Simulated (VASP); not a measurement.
## Sc2In6H (a cell with a defect): single point with PBEsol

The system is Sc2In6H (a cell with a defect).

```
Sc In H
1.0
     8.92000    0.00000    0.00000
     0.00000    4.46000    0.00000
     0.00000    0.00000    4.46000
Sc In H
2 6 1
Direct
  0.00000 0.00000 0.00000
  0.50000 0.00000 0.00000
  0.00000 0.50000 0.50000
  0.25000 0.00000 0.50000
  0.25000 0.50000 0.00000
  0.50000 0.50000 0.50000
  0.75000 0.00000 0.50000
  0.75000 0.50000 0.00000
  0.75000 0.50000 0.50000
```

| Item | Value |
| --- | --- |
| Program | VASP 6.6.1 |
| Task | single point |
| Functional | PBEsol |
| Potentials or basis | VASP PAW PBE potentials, release 64 (Sc_sv, In_d, H) |
| Cutoff | 400 eV |
| k mesh | 1 × 2 × 2 |
| Occupations | fermi-dirac, width 0.1 eV |
| Spin | no spin polarisation |

- Pressure: 4.4 GPa
- Largest force: 0.541 eV/Å
- Band gap on the k mesh: zero (an odd number of electrons rules out a gap without spin polarisation)

Forces in eV/Å, atoms in the order of the input:
```
Sc   0.210  0.000  0.000
Sc  -0.210  0.000  0.000
In  -0.541  0.000  0.000
In   0.000  0.000  0.000
In   0.000  0.000  0.000
In   0.541  0.000  0.000
In   0.000  0.000  0.000
In   0.000  0.000  0.000
H    0.000  0.000  0.000
```

Stress tensor (GPa, compression positive):
```
1.56 0.00 0.00
0.00 5.79 0.00
0.00 0.00 5.79
```

Levels at points of the mesh, in eV from the Fermi level:
```
           k point  band 47  band 48  band 49  band 50  band 51  band 52  band 53  band 54  band 55  band 56
(0.00, 0.00, 0.00)    -1.22    -1.22    -0.79    -0.75    -0.64     1.46     1.46     1.61     1.76     1.77
(0.00, 0.50, 0.00)    -0.87    -0.74    -0.63    -0.08    -0.06     1.49     1.50     1.59     1.78     1.88
(0.00, 0.50, 0.50)    -2.79    -2.79    -2.73    -0.06    -0.06     0.25     1.62     1.94     2.03     2.04
```

It took 28 s on 1 thread of Intel Xeon 8481C, on a shared host, peak memory 0.23 GiB.

Caveat: the k points lie up to 0.70 Å⁻¹ apart, too coarse for converged energies and pressures of a metal; the PAW data sets were made with another functional, which shifts forces and pressure a little; spin-orbit coupling is left out, which moves the levels of the heavy elements.
